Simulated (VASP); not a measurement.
Set up this calculation in VASP 6.6.1, as the native input.

| Item | Value |
| --- | --- |
| Task | single point |
| Functional | PBEsol |
| Potentials or basis | VASP PAW PBE potentials, release 64 (W_sv) |
| Cutoff | 520 eV |
| k mesh | 20 × 20 × 20 |
| Occupations | gaussian, width 0.15 eV |
| Spin | no spin polarisation |
| Dipole correction | no |
| Further INCAR settings | ALGO = Fast; EDIFF = 1e-06; NBANDS = 13 |

The structure of W lies in POSCAR:

```
W
1.0
    0.0000000000      2.0300000000      2.0604500000
    2.0300000000      0.0000000000      2.0604500000
    2.0300000000      2.0300000000      0.0000000000
W
1
Direct
    0.0000000000      0.0000000000      0.0000000000
```

This isn't the form of W at room conditions, which is bcc.

This cell differs from its parent crystal: strain +0.000 along x and y, +0.015 along z.

One way to write it, as run:

INCAR

```
SYSTEM = W
ALGO = Fast
EDIFF = 1E-6
ENCUT = 520
GGA = PS
ISIF = 2
ISMEAR = 0
LASPH = .True.
LCHARG = .True.
LELF = .True.
LREAL = .False.
LVHAR = .True.
LWAVE = .False.
NBANDS = 13
NELM = 80
PREC = Accurate
SIGMA = 0.15
```

KPOINTS

```
k-points
0
Gamma
  20 20 20
  0 0 0
```

Potentials or basis: VASP PAW PBE potentials, release 64 (W_sv).

Launch:

```sh
$ cat potpaw_PBE.64/W_sv/POTCAR > POTCAR
$ mpirun -np 1 vasp_std > vasp.out
```

Results of the run:

```yaml
Pressure: -15.8 GPa
Band_gap_on_the_k_mesh: zero (bands 7 and 8 overlap by 3.44 eV)
```

Caveat: the cell differs from its parent crystal (strain +0.000 along x and y, +0.015 along z); the cell stands under tension; the PAW data sets were made with another functional, which shifts forces and pressure a little; spin-orbit coupling is left out, which moves the levels of the heavy elements.

Wall time 98 s on 1 thread of Intel(R) Xeon(R) Platinum 8259CL CPU @ 2.50GHz (Skylake/Cascade Lake) (shared host), peak memory 0.25 GiB.
